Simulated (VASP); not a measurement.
# Bi (R-3m) in VASP: further runs

Runs on Bi. Level: PBE+D3(BJ). Tasks: single point, relaxation of cell and atoms.

Program: VASP 6.6.1. These are calculated values, not measurements. Logs are shortened: lines on timing, memory, paths and dates and some standing lists are left out, and cuts for length are marked.

## (1) The cell of the first run

It takes space group R-3m (No. 166, trigonal). Conventional cell: a = 4.533 Å, b = 4.533 Å, c = 11.626 Å, α = 90.00°, β = 90.00°, γ = 120.00°. Bi (site symmetry 3m) has 6 Bi at 3.10 to 3.43 Å within 4.1 Å.

## (2) Single point, PBE+D3(BJ)

The input, INCAR:

```
SYSTEM = Bi
PREC     = Accurate       ! precision mode
ENCUT    = 500            ! plane-wave cutoff, eV
EDIFF    = 1E-6           ! SCF threshold, eV
ISMEAR   = -1             ! smearing method
SIGMA    = 0.15           ! smearing width, eV
LREAL    = .FALSE.        ! projectors in reciprocal space
LASPH    = .TRUE.         ! aspherical terms in the spheres
NELM     = 120            ! most SCF steps
ALGO     = Normal         ! electronic algorithm
ISIF     = 2              ! what is computed and relaxed
LWAVE    = .FALSE.        ! write WAVECAR
LCHARG   = .FALSE.        ! write CHGCAR
GGA      = PE             ! functional
IVDW     = 12             ! dispersion correction
NBANDS   = 22             ! bands
GGA_COMPAT= .FALSE.
```

The input, KPOINTS:

```
Automatic mesh
0
G
  12 12 12
  0 0 0
```

The input, POSCAR:

```
Bi
1.0
    2.2667181136      1.3086903130      3.8754354021
   -2.2667181136      1.3086903130      3.8754354021
    0.0000000000     -2.6173806261      3.8754354021
Bi
2
Direct
    0.2378782754      0.2378782754      0.2378782754
    0.7621217246      0.7621217246      0.7621217246
```

Potentials or basis: VASP PAW PBE potentials, release 64 (Bi_d).

On the command line:

```bash
cat potpaw_PBE.64/Bi_d/POTCAR > POTCAR
mpirun -np 1 vasp_std > vasp.out
```

OUTCAR:

```text
SYSTEM = Bi
   PREC = Accurate
   ENCUT = 500
   EDIFF = 1E-6
   ISMEAR = -1
   LREAL = .FALSE.
   LASPH = .TRUE.
   NELM = 120
   ISIF = 2
   GGA = PE
   IVDW = 12
 IVDW          = 12

 ion  position               nearest neighbor table
   1  0.238  0.238  0.238-   2 3.10   2 3.10   2 3.10   2 3.43   2 3.43   2 3.43
   2  0.762  0.762  0.762-   1 3.10   1 3.10   1 3.10   1 3.43   1 3.43   1 3.43

  LATTYP: Found a trigonal (rhomboedric) cell.
 ALAT       =     4.6765030629
 COS(alpha) =     0.5301247393

  Lattice vectors:

 A1 = (   2.2667181136,   1.3086903130,   3.8754354021)
 A2 = (  -2.2667181136,   1.3086903130,   3.8754354021)
 A3 = (   0.0000000000,  -2.6173806261,   3.8754354021)

Analysis of symmetry for initial positions (statically):
=====================================================================
 Subroutine PRICEL returns:
 Original cell was already a primitive cell.

 Routine SETGRP: Setting up the symmetry group for a
 trigonal (rhombohedral) supercell.

 Subroutine GETGRP returns: Found 12 space group operations
 (whereof 12 operations were pure point group operations)
 out of a pool of 12 trial point group operations.

The static configuration has the point symmetry D_3d.

Analysis of symmetry for dynamics (positions and initial velocities):
=====================================================================
 Subroutine PRICEL returns:
 Original cell was already a primitive cell.

 Routine SETGRP: Setting up the symmetry group for a
 trigonal (rhombohedral) supercell.

 Subroutine GETGRP returns: Found 12 space group operations
 (whereof 12 operations were pure point group operations)
 out of a pool of 12 trial point group operations.

The dynamic configuration has the point symmetry D_3d.

 Subroutine INISYM returns: Found 12 space group operations
 (whereof 12 operations are pure point group operations),
 and found     1 'primitive' translations

----------------------------------------------------------------------------------------

                                     Primitive cell

  volume of cell :      68.9773

  direct lattice vectors                    reciprocal lattice vectors
     2.266718114  1.308690313  3.875435402     0.220583229  0.127353786  0.086011841
    -2.266718114  1.308690313  3.875435402    -0.220583229  0.127353786  0.086011841
     0.000000000 -2.617380626  3.875435402     0.000000000 -0.254707573  0.086011841

  length of vectors
     4.676503063  4.676503063  4.676503063     0.268838212  0.268838212  0.268838212

[... 79 lines left out ...]
   NELM   =    120;   NELMIN=  2; NELMDL= -5     # of ELM steps
   EDIFF  = 0.1E-05   stopping-criterion for ELM
   LREAL  =      F    real-space projection
   EDIFFG = 0.1E-04   stopping-criterion for IOM
   NSW    =      0    number of steps for IOM
   IBRION =     -1    ionic relax: 0-MD 1-quasi-New 2-CG
   NFREE  =      0    steps in history (QN), initial steepest desc. (CG)
   ISIF   =      2    stress and relaxation
   ISYM   =      2    0-nonsym 1-usesym 2-fastsym
   POTIM  = 0.5000    time-step for ionic-motion
   TEBEG  =    0.0;   TEEND  =   0.0 temperature during run
   PSTRESS=    0.0 pullay stress
   NELECT =      30.0000    total number of electrons
   NUPDOWN=      -1.0000    fix difference up-down
   EMIN   =  10.00;   EMAX   =-10.00  energy-range for DOS
   EFERMI =   0.00;   METHOD = LEGACY
   ISMEAR =    -1;   SIGMA  =   0.15  broadening in eV -4-tet -1-fermi 0-gaus
   EFERMI_NEDOS =   21; number of points for ismear=-14 and -15
   IALGO  =     38    algorithm
   IMIX   =      4    mixing-type and parameters
     AMIX     =   0.40;   BMIX     =  1.00
     AMIX_MAG =   1.60;   BMIX_MAG =  1.00
  volume/ion in A,a.u.               =      34.49       232.74
  Fermi-wavevector in a.u.,A,eV,Ry     =   1.240357  2.343934 20.932349  1.538484
  Thomas-Fermi vector in A             =   2.374801
   LORBIT       =      0    0 simple, 1 ext, 2 COOP (PROOUT), +10 PAW based schemes
   GGA     = PE    functional components
   LHFCALC =     F    Hartree Fock is set to
   AEXX    =    0.0000 exact exchange contribution
   IVDW    =    12    specifies the selected vdW correction
   LEPSILON=     F    determine dielectric tensor
   LRPA    =     F    only Hartree local field effects (RPA)
 non-spin polarized calculation
  energy-cutoff  :      500.00
  volume of cell :       68.98
 maximum number of plane-waves:      1770
 NGX is ok and might be reduce to    36

 number of electron      29.9999999 magnetization

 Free energy of the ion-electron system (eV)
  ---------------------------------------------------
  ext. energy  EPLUGINS =         0.00000000
  ---------------------------------------------------
  free energy    TOTEN  =        -7.75810967 eV

  energy without entropy =       -7.71420698  energy(sigma->0) =       -7.73615832

 E-fermi :   6.6014     XC(G=0):  -9.6397

 val. band max:        6.5355557230   @ k =   0.4167   0.0833   0.0833
 cond. band min:       6.6405979424   @ k =   0.4167  -0.0000   0.0000
 fundamental gap:      0.1050422195
 Fermi energy:         6.6014221280

 k-point     1 :       0.0000    0.0000    0.0000
  band No.  band energies     occupation
      1     -16.3937      2.00000
      2     -16.3937      2.00000
      3     -16.2404      2.00000
      4     -16.2404      2.00000
      5     -16.2325      2.00000
      6     -16.0539      2.00000
[... 589 lines left out ...]
     21      14.5735      0.00000
     22      16.7619      0.00000

 [... further k-points ...]

------------------------ aborting loop because EDIFF is reached ----------------------------------------

 Edisp (eV)   -0.92602

 E8    (eV) :    -0.4601

  FORCE on cell =-STRESS in cart. coord.  units (eV):
  Direction    XX          YY          ZZ          XY          YZ          ZX
  --------------------------------------------------------------------------------------
  -------------------------------------------------------------------------------------
  Total      -0.01968    -0.01968    -0.02164     0.00000     0.00000     0.00000
  in kB      -0.45702    -0.45702    -0.50267     0.00000     0.00000     0.00000
  external pressure =       -0.47 kB  Pullay stress =        0.00 kB

 VOLUME and BASIS-vectors are now :
 -----------------------------------------------------------------------------
  energy-cutoff  :      500.00
  volume of cell :       68.98
      direct lattice vectors                 reciprocal lattice vectors
     2.266718114  1.308690313  3.875435402     0.220583229  0.127353786  0.086011841
    -2.266718114  1.308690313  3.875435402    -0.220583229  0.127353786  0.086011841
     0.000000000 -2.617380626  3.875435402     0.000000000 -0.254707573  0.086011841

 POSITION                                       TOTAL-FORCE (eV/Angst)
 -----------------------------------------------------------------------------------
      0.00000     -0.00000      2.76565         0.000000     -0.000000      0.006025
      0.00000     -0.00000      8.86066         0.000000      0.000000     -0.006025
 -----------------------------------------------------------------------------------
    total drift:                                0.000000     -0.000000      0.000000

  FREE ENERGIE OF THE ION-ELECTRON SYSTEM (eV)
  ---------------------------------------------------
  free  energy   TOTEN  =        -8.6841292905 eV

  energy  without entropy=       -8.6402266006  energy(sigma->0) =       -8.66217795
```

OSZICAR:

```text
N       E                     dE             d eps       ncg     rms          rms(c)
DAV:   1     0.304360319880E+03    0.30436E+03   -0.15930E+04  8328   0.161E+03
DAV:   2     0.177269546405E+02   -0.28663E+03   -0.27965E+03  8442   0.431E+02
DAV:   3    -0.688751350943E+01   -0.24614E+02   -0.24346E+02 10080   0.141E+02
DAV:   4    -0.772507313772E+01   -0.83756E+00   -0.83714E+00 10410   0.287E+01
DAV:   5    -0.775935962234E+01   -0.34286E-01   -0.34286E-01 11922   0.520E+00    0.982E-01
DAV:   6    -0.775744627083E+01    0.19134E-02   -0.16244E-02 11054   0.137E+00    0.591E-01
DAV:   7    -0.775791125327E+01   -0.46498E-03   -0.10354E-02 10714   0.118E+00    0.111E-01
DAV:   8    -0.775809449465E+01   -0.18324E-03   -0.12985E-03  9888   0.402E-01    0.194E-02
DAV:   9    -0.775811092733E+01   -0.16433E-04   -0.49147E-05 11732   0.539E-02    0.910E-03
DAV:  10    -0.775810921916E+01    0.17082E-05   -0.62889E-06  8946   0.252E-02    0.151E-03
DAV:  11    -0.775810966747E+01   -0.44831E-06   -0.51447E-07  7034   0.707E-03
   1 F= -.86841293E+01 E0= -.86621779E+01  d E =-.439027E-01
```

stdout:

```text
POSCAR found type information on POSCAR Bi
 POSCAR found :  1 types and       2 ions
 scaLAPACK will be used
 LDA part: xc-table for (Slater+PW92), standard interpolation
 POSCAR, INCAR and KPOINTS ok, starting setup
 FFT: planning ... GRIDC
 FFT: planning ... GRID_SOFT
 FFT: planning ... GRID
 WAVECAR not read
 entering main loop
```

Wall time 6.1 min (1 thread of Oxide Virtual Turin-like, shared host); peak memory 0.32 GiB.

What came out:

```yaml
Free_energy: -8.6841 eV
Pressure: 0.0 GPa
Largest_force: 0.006 eV/Å
Band_gap_on_the_k_mesh: zero (bands 15 and 16 overlap by 0.21 eV)
Dispersion_energy_per_atom: -0.463 eV
```

Forces in eV/Å, atoms in the order of the input:
```
Bi   0.000  0.000  0.006
Bi   0.000  0.000 -0.006
```

Levels at points of the mesh, in eV from the Fermi level:
```tsv
k point	band 11	band 12	band 13	band 14	band 15	band 16	band 17	band 18	band 19	band 20
(0.00, 0.00, 0.00)	-13.20	-7.46	-1.56	-1.29	-1.29	2.76	3.01	3.01	5.43	5.62
(0.50, 0.00, 0.00)	-11.18	-10.69	-1.14	-1.00	-0.31	-0.30	0.29	0.68	7.72	8.47
(0.50, 0.50, 0.00)	-11.32	-9.45	-4.90	-3.17	-3.03	2.45	4.98	5.30	6.91	9.65
(0.50, 0.50, 0.50)	-11.73	-10.24	-0.82	-0.55	-0.55	0.43	0.43	0.47	7.30	8.92
```

Caveat: spin-orbit coupling is left out, which moves the levels of the heavy elements.

## (3) Relaxation of cell and atoms, PBE+D3(BJ)

This run uses another cell than the first one, of 34.58 Å³/atom.

The input, INCAR:

```
SYSTEM = Bi
PREC = Accurate
ENCUT = 500
EDIFF = 1E-7
ISMEAR = -1
SIGMA = 0.15
LREAL = .FALSE.
LASPH = .TRUE.
NELM = 120
ALGO = Normal
ISIF = 3
LWAVE = .FALSE.
LCHARG = .FALSE.
GGA = PE
IVDW = 12
IBRION = 2
NSW = 80
EDIFFG = -0.001
GGA_COMPAT = .FALSE.
NELMIN = 4
```

KPOINTS is that of step 2.

The input, POSCAR:

```
Bi
1.0
    2.2668170679      1.3087474443      3.8852290363
   -2.2668170679      1.3087474443      3.8852290363
    0.0000000000     -2.6174948887      3.8852290363
Bi
2
Direct
    0.2370962589      0.2370962589      0.2370962589
    0.7629037411      0.7629037411      0.7629037411
```

Potentials or basis: VASP PAW PBE potentials, release 64 (Bi_d).

On the command line:

```bash
cat potpaw_PBE.64/Bi_d/POTCAR > POTCAR
mpirun -np 1 vasp_std > vasp.out
```

Wall time 44 min (1 thread of Oxide Virtual Turin-like, shared host); peak memory 0.33 GiB.

It converged, with:

```
Free energy                           : -8.6842 eV
Relaxed volume                        : 34.42 Å³/atom
Relaxed cell                          : a = 4.671 Å, b = 4.671 Å, c = 4.671 Å, α = 58.05°, β = 58.05°, γ = 58.05°
Space group after relaxing (to 0.1 Å) : R-3m (No. 166)
Energy gained by relaxing             : 0.3 meV/atom
Ionic steps                           : 14
Pressure after relaxing               : 0.0 GPa
Band gap on the k mesh                : zero (bands 15 and 16 overlap by 0.21 eV)
Dispersion energy per atom            : -0.464 eV
```

Step by step:
| step | energy change (eV) | largest force (eV/Å) | pressure (GPa) | volume (Å³) |
| --- | --- | --- | --- | --- |
| 1 | 0.0000 | 0.0508 | -0.01 | 69.16 |
| 2 | -0.0002 | 0.0363 | -0.04 | 69.13 |
| 3 | -0.0005 | 0.0005 | -0.09 | 69.04 |
| 4 | -0.0005 | 0.0075 | 0.11 | 68.73 |
| 5 | -0.0005 | 0.0049 | 0.02 | 68.87 |
| 6 | -0.0006 | 0.0024 | 0.02 | 68.85 |
| 7 | -0.0006 | 0.0007 | 0.01 | 68.83 |
| 8 | -0.0006 | 0.0013 | 0.01 | 68.83 |
| 9 | -0.0006 | 0.0014 | 0.01 | 68.83 |
| 10 | -0.0006 | 0.0019 | -0.02 | 68.87 |
| 11 | -0.0006 | 0.0017 | 0.00 | 68.84 |
| 12 | -0.0006 | 0.0012 | 0.00 | 68.84 |
| 13 | -0.0006 | 0.0012 | 0.00 | 68.85 |
| 14 | -0.0006 | 0.0003 | 0.00 | 68.85 |

Final structure:
```cif
data_structure
_symmetry_space_group_name_H-M 'P 1'
_symmetry_Int_Tables_number 1
_cell_length_a 4.6711
_cell_length_b 4.6711
_cell_length_c 4.6711
_cell_angle_alpha 58.049
_cell_angle_beta 58.049
_cell_angle_gamma 58.049
_cell_volume 68.85
loop_
_atom_site_label
_atom_site_type_symbol
_atom_site_fract_x
_atom_site_fract_y
_atom_site_fract_z
_atom_site_occupancy
Bi1 Bi 0.23811 0.23811 0.23811 1
Bi2 Bi 0.76189 0.76189 0.76189 1
```

Levels at points of the mesh, in eV from the Fermi level:
| k point | band 13 | band 14 | band 15 | band 16 | band 17 | band 18 |
| --- | --- | --- | --- | --- | --- | --- |
| (0.00, 0.00, 0.00) | -1.55 | -1.29 | -1.29 | 2.78 | 3.02 | 3.02 |
| (0.50, 0.00, 0.00) | -1.12 | -0.99 | -0.31 | -0.30 | 0.28 | 0.66 |
| (0.50, 0.50, 0.00) | -4.91 | -3.18 | -3.04 | 2.46 | 4.99 | 5.30 |
| (0.50, 0.50, 0.50) | -0.82 | -0.54 | -0.54 | 0.42 | 0.42 | 0.46 |

Caveat: spin-orbit coupling is left out, which moves the levels of the heavy elements.

The gap in the log of VASP goes by the Fermi energy; the results here count the filled bands.